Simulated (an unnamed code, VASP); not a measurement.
**One calculation of SiSb, two programs**

```
Si Sb
1.0
     0.00000    3.08497    3.08497
     3.08497    0.00000    3.08497
     3.08497    3.08497    0.00000
Si Sb
1 1
Direct
  0.00000 0.00000 0.00000
  0.25000 0.25000 0.25000
```

Alike in both runs: functional PBE; k mesh 5 × 5 × 5; no spin polarisation.

The unnamed code relaxed the structure, and its values are those at the end. VASP's run is a single point on that final structure, the one shown.

|  | VASP | unnamed code |
| --- | --- | --- |
| version | VASP 6.6.1 | unnamed code |
| potentials or method | VASP PAW PBE potentials, release 64 (Si, Sb), cutoff 500 eV | PAW plane waves |
| occupations | methfessel-paxton of order 1, width 0.0527 eV | cold, width 0.0527 eV |
| valence electrons in the cell | 9 | 19 |

VASP gave:

```
gap on the k mesh at the Fermi level (eV) : none
pressure (GPa)                            : 0.2
```

Problem. Estimate the unnamed code's values.

Solution. gap on the k mesh at the Fermi level (eV): none; pressure (GPa): 0.0.

A gap of «none» marks a metal or a gap that the smearing closes. VASP's potentials hold 9 valence electrons a cell and the unnamed code's 19, so a difference there can come from the potentials and not from the codes.

Spin-orbit coupling is off throughout.

How long it took:

|  | unnamed code | VASP |
| --- | --- | --- |
| wall time | 4.6 s | not given |
| run on | 1 thread | 1 core |
| processor | Arm Neoverse V2 | AMD EPYC 7R43 (Zen 3) |
| launch command | `dft run input.yaml --threads 1 --pin off --max-ram 2560MiB --backend cpu --events-out ev --progress --plain --runs-dir out` | `mpirun -np 1 vasp_std > vasp.out` |

Each time is that of a single run on a host shared with other jobs, which can slow it. The unnamed code's time covers its whole relaxation, of 4 steps. The unnamed code was a development build. These times show the scale of the cost.
